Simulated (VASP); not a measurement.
Fe: single point with PBE

The system is Fe.

```
CELL_PARAMETERS angstrom
0.00000 2.40485 2.40485
2.40485 0.00000 2.40485
2.40485 2.40485 0.00000
ATOMIC_POSITIONS crystal
Fe 0.12500 0.12500 0.12500
Fe 0.87500 0.87500 0.87500
```

This isn't the form of Fe at room conditions, which is bcc.

```yaml
Program: VASP 6.6.1
Task: single point
Functional: PBE
Potentials_or_basis: VASP PAW PBE potentials, release 64 (Fe_sv)
Cutoff: 690 eV
k_mesh: 13 × 13 × 13
Occupations: fermi-dirac, width 0.1 eV
Spin: no spin polarisation
Dipole_correction: no
Further_INCAR_settings: ALGO = Normal; EDIFF = 1e-06; NBANDS = 23
```

- Pressure: 5.7 GPa
- Band gap on the k mesh: zero (bands 16 and 17 overlap by 0.83 eV)

Levels at points of the mesh, in eV from the Fermi level:
| k point | band 13 | band 14 | band 15 | band 16 | band 17 | band 18 | band 19 | band 20 |
| --- | --- | --- | --- | --- | --- | --- | --- | --- |
| (0.00, 0.00, 0.00) | -2.56 | -2.56 | -0.42 | -0.42 | -0.42 | 1.32 | 1.32 | 14.63 |

It took 41 s on 1 thread of AMD EPYC 9R45 96-Core Processor (Zen 5) (shared host), peak memory 0.17 GiB.

Caveat: the cell stands under pressure; the run has no spin polarisation. Spin polarisation is off, so any magnetic state and its effect on volume and gap are missing.
